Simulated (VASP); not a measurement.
# SiO2 in VASP: settings compared

SiO2 is run at these levels: r2SCAN, LDA, PBE; tasks: single point, relaxation of cell and atoms.

All numbers are computed with VASP 6.6.1; they aren't measurements. Logs are shortened: lines on timing, memory, paths and dates and some standing lists are left out, and cuts for length are marked.

### 1 The cell of the first run

The structure is tetragonal, space group I-42d (No. 122). The conventional cell has a = 4.947 Å, b = 4.947 Å, c = 7.313 Å, α = 90.00°, β = 90.00°, γ = 90.00°. Si (site symmetry -4) has 4 O at 1.61 Å within 2.1 Å. O (site symmetry 2) has 2 Si at 1.61 Å within 2.1 Å.

### 2 Single point, r2SCAN

Contents of POSCAR:

```
SiO2
1.0
   -2.4733308510      2.4733308510      3.6563637090
    2.4733308510     -2.4733308510      3.6563637090
    2.4733308510      2.4733308510     -3.6563637090
Si O
2 4
Direct
    0.0000000000      0.0000000000      0.0000000000
    0.7500000000      0.2500000000      0.5000000000
    0.9731417721      0.6250000000      0.8481417721
    0.3750000000      0.2231417721      0.3481417721
    0.7768582279      0.1250000000      0.1518582279
    0.8750000000      0.0268582279      0.6518582279
```

Contents of INCAR.step1:

```
PREC = Accurate
ENCUT = 520
ISMEAR = 0
SIGMA = 0.02
LREAL = False
LASPH = True
NELM = 60
NBANDS = 25
GGA = PE
ALGO = Normal
EDIFF = 1E-4
LWAVE = True
LCHARG = False
```

Contents of INCAR.step2:

```
PREC = Accurate
ENCUT = 520
EDIFF = 1E-7
ISMEAR = 0
SIGMA = 0.02
LREAL = False
LASPH = True
NELM = 60
ALGO = Normal
ISIF = 2
LWAVE = False
LCHARG = False
METAGGA = R2SCAN
LMIXTAU = True
NBANDS = 25
ISTART = 1
```

Contents of KPOINTS:

```
regular mesh
0
Gamma
  8 8 8
```

Potentials or basis: VASP PAW PBE potentials, release 64 (Si, O).

Run with:

```sh
> cat potpaw_PBE.64/Si/POTCAR potpaw_PBE.64/O/POTCAR > POTCAR
> cp INCAR.step1 INCAR
> mpirun -np 1 vasp_std > vasp.out
> cp INCAR.step2 INCAR
> mpirun -np 1 vasp_std > vasp.out
```

OUTCAR:

```text
PREC = Accurate
   ENCUT = 520
   EDIFF = 1E-7
   ISMEAR = 0
   LREAL = False
   LASPH = True
   NELM = 60
   ISIF = 2
   METAGGA = R2SCAN
   ISTART = 1

 ion  position               nearest neighbor table
   1  0.000  0.000  0.000-   3 1.61   4 1.61   5 1.61   6 1.61   2 3.08   2 3.08   2 3.08   2 3.08

   2  0.750  0.250  0.500-   3 1.61   4 1.61   5 1.61   6 1.61   1 3.08   1 3.08   1 3.08   1 3.08

   3  0.973  0.625  0.848-   1 1.61   2 1.61
   4  0.375  0.223  0.348-   1 1.61   2 1.61
   5  0.777  0.125  0.152-   1 1.61   2 1.61
   6  0.875  0.027  0.652-   1 1.61   2 1.61

  LATTYP: Found a body centered tetragonal cell.
 ALAT       =     4.9466617020
 C/A-ratio  =     1.4783156518

  Lattice vectors:

 A1 = (  -2.4733308510,   2.4733308510,   3.6563637090)
 A2 = (   2.4733308510,  -2.4733308510,   3.6563637090)
 A3 = (   2.4733308510,   2.4733308510,  -3.6563637090)

Analysis of symmetry for initial positions (statically):
=====================================================================
 Subroutine PRICEL returns:
 Original cell was already a primitive cell.

 Routine SETGRP: Setting up the symmetry group for a
 body centered tetragonal supercell.

 Subroutine GETGRP returns: Found  8 space group operations
 (whereof  4 operations were pure point group operations)
 out of a pool of 16 trial point group operations.

The static configuration has the point symmetry S_4 .
 The point group associated with its full space group is D_2d.

Analysis of symmetry for dynamics (positions and initial velocities):
=====================================================================
 Subroutine PRICEL returns:
 Original cell was already a primitive cell.

 Routine SETGRP: Setting up the symmetry group for a
 body centered tetragonal supercell.

 Subroutine GETGRP returns: Found  8 space group operations
 (whereof  4 operations were pure point group operations)
 out of a pool of 16 trial point group operations.

The dynamic configuration has the point symmetry S_4 .
 The point group associated with its full space group is D_2d.

 Subroutine INISYM returns: Found  8 space group operations
 (whereof  4 operations are pure point group operations),
 and found     1 'primitive' translations

----------------------------------------------------------------------------------------

                                     Primitive cell

  volume of cell :      89.4693

  direct lattice vectors                    reciprocal lattice vectors
    -2.473330851  2.473330851  3.656363709     0.000000000  0.202156537  0.136747884
     2.473330851 -2.473330851  3.656363709     0.202156537  0.000000000  0.136747884
     2.473330851  2.473330851 -3.656363709     0.202156537  0.202156537  0.000000000

  length of vectors
     5.060012507  5.060012507  5.060012507     0.244064027  0.244064027  0.285892517

  position of ions in fractional coordinates (direct lattice)
     0.000000000  0.000000000  0.000000000
     0.750000000  0.250000000  0.500000000
     0.973141772  0.625000000  0.848141772
     0.375000000  0.223141772  0.348141772
     0.776858228  0.125000000  0.151858228
     0.875000000  0.026858228  0.651858228

  ion indices of the primitive-cell ions
   primitive index   ion index
                 1           1
                 2           2
                 3           3
                 4           4
                 5           5
                 6           6

----------------------------------------------------------------------------------------

 KPOINTS: regular mesh

Automatic generation of k-mesh.
 Grid dimensions read from file:
 generate k-points for:    8    8    8

 Generating k-lattice:

  Cartesian coordinates                     Fractional coordinates (reciprocal lattice)
     0.000000000  0.025269567  0.017093485     0.125000000  0.000000000  0.000000000
     0.025269567  0.000000000  0.017093485     0.000000000  0.125000000  0.000000000
     0.025269567  0.025269567  0.000000000     0.000000000  0.000000000  0.125000000

  Length of vectors
     0.030508003  0.030508003  0.035736565

  Shift w.r.t. Gamma in fractional coordinates (k-lattice)
     0.000000000  0.000000000  0.000000000

 Subroutine IBZKPT returns following result:
 ===========================================

 Found     59 irreducible k-points:

 Following reciprocal coordinates:
            Coordinates               Weight
  0.000000  0.000000  0.000000      1.000000
  0.125000  0.000000  0.000000      8.000000
  0.250000  0.000000  0.000000      8.000000
  0.375000  0.000000  0.000000      8.000000
  0.500000  0.000000  0.000000      4.000000
  0.125000  0.125000  0.000000      8.000000
[... 16 lines left out ...]
  0.250000  0.125000  0.125000     16.000000
  0.375000  0.125000  0.125000      8.000000
 [... further k-points ...]
   k-points           NKPTS =     59   k-points in BZ     NKDIM =     59   number of bands    NBANDS=     25
   number of dos      NEDOS =    301   number of ions     NIONS =      6
   total plane-waves  NPLWV =  64000
   dimension x,y,z NGX =    40 NGY =   40 NGZ =   40
   dimension x,y,z NGXF=    80 NGYF=   80 NGZF=   80
   ions per type =               2   4
   NGX,Y,Z   is equivalent  to a cutoff of  13.14, 13.14, 13.14 a.u.
   NGXF,Y,Z  is equivalent  to a cutoff of  26.28, 26.28, 26.28 a.u.
 SYSTEM =  unknown system
   PREC   = accura    normal or accurate (medium, high low for compatibility)
   ISTART =      1    job   : 0-new  1-cont  2-samecut
   ICHARG =      0    charge: 1-file 2-atom 10-const
   ISPIN  =      1    spin polarized calculation?
   LNONCOLLINEAR =      F non collinear calculations
   LSORBIT =      F    spin-orbit coupling
   LASPH  =      T    aspherical Exc in radial PAW
   ENCUT  =  520.0 eV  38.22 Ry    6.18 a.u.   9.41  9.41  9.41*2*pi/ulx,y,z
   NELM   =     60;   NELMIN=  2; NELMDL=  0     # of ELM steps
   EDIFF  = 0.1E-06   stopping-criterion for ELM
   LREAL  =      F    real-space projection
   EDIFFG = 0.1E-05   stopping-criterion for IOM
   NSW    =      0    number of steps for IOM
   IBRION =     -1    ionic relax: 0-MD 1-quasi-New 2-CG
   NFREE  =      0    steps in history (QN), initial steepest desc. (CG)
   ISIF   =      2    stress and relaxation
   ISYM   =      2    0-nonsym 1-usesym 2-fastsym
   POTIM  = 0.5000    time-step for ionic-motion
   TEBEG  =    0.0;   TEEND  =   0.0 temperature during run
   PSTRESS=    0.0 pullay stress
   NELECT =      32.0000    total number of electrons
   NUPDOWN=      -1.0000    fix difference up-down
   EMIN   =  10.00;   EMAX   =-10.00  energy-range for DOS
   EFERMI =   0.00;   METHOD = LEGACY
   ISMEAR =     0;   SIGMA  =   0.02  broadening in eV -4-tet -1-fermi 0-gaus
   EFERMI_NEDOS =   21; number of points for ismear=-14 and -15
   IALGO  =     38    algorithm
   IMIX   =      4    mixing-type and parameters
     AMIX     =   0.40;   BMIX     =  1.00
     AMIX_MAG =   1.60;   BMIX_MAG =  1.00
  volume/ion in A,a.u.               =      14.91       100.63
  Fermi-wavevector in a.u.,A,eV,Ry     =   1.162073  2.196000 18.373505  1.350415
  Thomas-Fermi vector in A             =   2.298638
   LORBIT       =      0    0 simple, 1 ext, 2 COOP (PROOUT), +10 PAW based schemes
   METAGGA = R2SCAN    functional components
   LHFCALC =     F    Hartree Fock is set to
   AEXX    =    0.0000 exact exchange contribution
   IVDW    =     0    specifies the selected vdW correction
   LEPSILON=     F    determine dielectric tensor
   LRPA    =     F    only Hartree local field effects (RPA)
 non-spin polarized calculation
 Gauss-broadening in eV      SIGMA  =   0.02
  energy-cutoff  :      520.00
  volume of cell :       89.47
 maximum number of plane-waves:      2429
 NGX is ok and might be reduce to    40

 number of electron      32.0000004 magnetization

 Free energy of the ion-electron system (eV)
  ---------------------------------------------------
  ext. energy  EPLUGINS =         0.00000000
  ---------------------------------------------------
  free energy    TOTEN  =       -59.58835425 eV

  energy without entropy =      -59.58835425  energy(sigma->0) =      -59.58835425

 E-fermi :  -0.7376     XC(G=0):  -8.6116

 val. band max:       -0.8629220845   @ k =   0.0000   0.0000   0.0000
 cond. band min:       5.6919794493   @ k =   0.0000   0.0000   0.0000
 fundamental gap:      6.5549015338
 Fermi energy:        -0.7376040689

 k-point     1 :       0.0000    0.0000    0.0000
  band No.  band energies     occupation
      1     -21.0625      2.00000
      2     -19.0149      2.00000
      3     -19.0149      2.00000
      4     -18.9566      2.00000
      5     -10.1558      2.00000
      6      -6.4669      2.00000
[... 17 lines left out ...]
     24      12.9574      0.00000
     25      13.4785      0.00000

 k-point     2 :       0.1250    0.0000    0.0000
  band No.  band energies     occupation
      1     -21.0151      2.00000
      2     -19.0806      2.00000
      3     -19.0176      2.00000
      4     -18.9720      2.00000
      5     -10.0346      2.00000
      6      -6.5001      2.00000
[... 17 lines left out ...]
     24      12.9262      0.00000
     25      13.6510      0.00000

 k-point     3 :       0.2500    0.0000    0.0000
  band No.  band energies     occupation
      1     -20.8838      2.00000
      2     -19.2806      2.00000
      3     -19.0237      2.00000
      4     -18.9836      2.00000
      5      -9.7180      2.00000
      6      -6.6396      2.00000
[... 552 lines left out ...]
 k-point    23 :       0.2500    0.1250    0.1250
  band No.  band energies     occupation
      1     -20.5908      2.00000
      2     -19.6718      2.00000
      3     -19.0348      2.00000
      4     -19.0005      2.00000
      5      -9.0779      2.00000
      6      -7.2436      2.00000
[... 17 lines left out ...]
     24      12.9785      0.00000
     25      13.5729      0.00000

 k-point    24 :       0.3750    0.1250    0.1250
  band No.  band energies     occupation
      1     -20.4886      2.00000
      2     -19.7947      2.00000
      3     -19.0362      2.00000
      4     -19.0054      2.00000
      5      -8.8804      2.00000
      6      -7.4001      2.00000
[... 17 lines left out ...]
     24      13.3237      0.00000
     25      13.7465      0.00000

 [... further k-points ...]

------------------------ aborting loop because EDIFF is reached ----------------------------------------

  FORCE on cell =-STRESS in cart. coord.  units (eV):
  Direction    XX          YY          ZZ          XY          YZ          ZX
  --------------------------------------------------------------------------------------
  -------------------------------------------------------------------------------------
  Total        0.0857654      0.0857654      0.1147011      0.0000000     -0.0000000      0.0000000
  in kB        1.5358500      1.5358500      2.0540178      0.0000000     -0.0000000      0.0000000
  external PRESSURE =       1.7085726 kB  Pullay stress =       0.0000000 kB

 VOLUME and BASIS-vectors are now :
 -----------------------------------------------------------------------------
  energy-cutoff  :      520.00
  volume of cell :       89.47
      direct lattice vectors                 reciprocal lattice vectors
    -2.473330851  2.473330851  3.656363709     0.000000000  0.202156537  0.136747884
     2.473330851 -2.473330851  3.656363709     0.202156537  0.000000000  0.136747884
     2.473330851  2.473330851 -3.656363709     0.202156537  0.202156537  0.000000000

 POSITION                                       TOTAL-FORCE (eV/Angst)
 -----------------------------------------------------------------------------------
      0.00000      0.00000      0.00000         0.000000      0.000000      0.000000
      0.00000      2.47333      1.82818         0.000000      0.000000      0.000000
      1.23667      2.95880      2.74227         0.000000      0.000644     -0.000000
      0.48547      1.23667      0.91409         0.000644      0.000000     -0.000000
     -1.23667      1.98786      2.74227         0.000000     -0.000644     -0.000000
     -0.48547      3.71000      0.91409        -0.000644      0.000000     -0.000000
 -----------------------------------------------------------------------------------
    total drift:                                0.000012      0.000012     -0.000001

  FREE ENERGIE OF THE ION-ELECTRON SYSTEM (eV)
  ---------------------------------------------------
  free  energy   TOTEN  =       -59.5883542484 eV

  energy  without entropy=      -59.5883542484  energy(sigma->0) =      -59.58835425
```

Run time: 8.8 min. Hardware: 1 thread of Intel Xeon Platinum 8259CL at 2.50GHz (Skylake/Cascade Lake), shared host; peak memory 0.3 GiB.

Results:

```yaml
Free_energy: -59.5884 eV
Pressure: 0.2 GPa
Band_gap_on_the_k_mesh: 6.55 eV
```

Caveat: the PAW data sets were made with another functional, which shifts forces and pressure a little. A k mesh can miss the band edges.

(Part 1 of 2 ends here.)
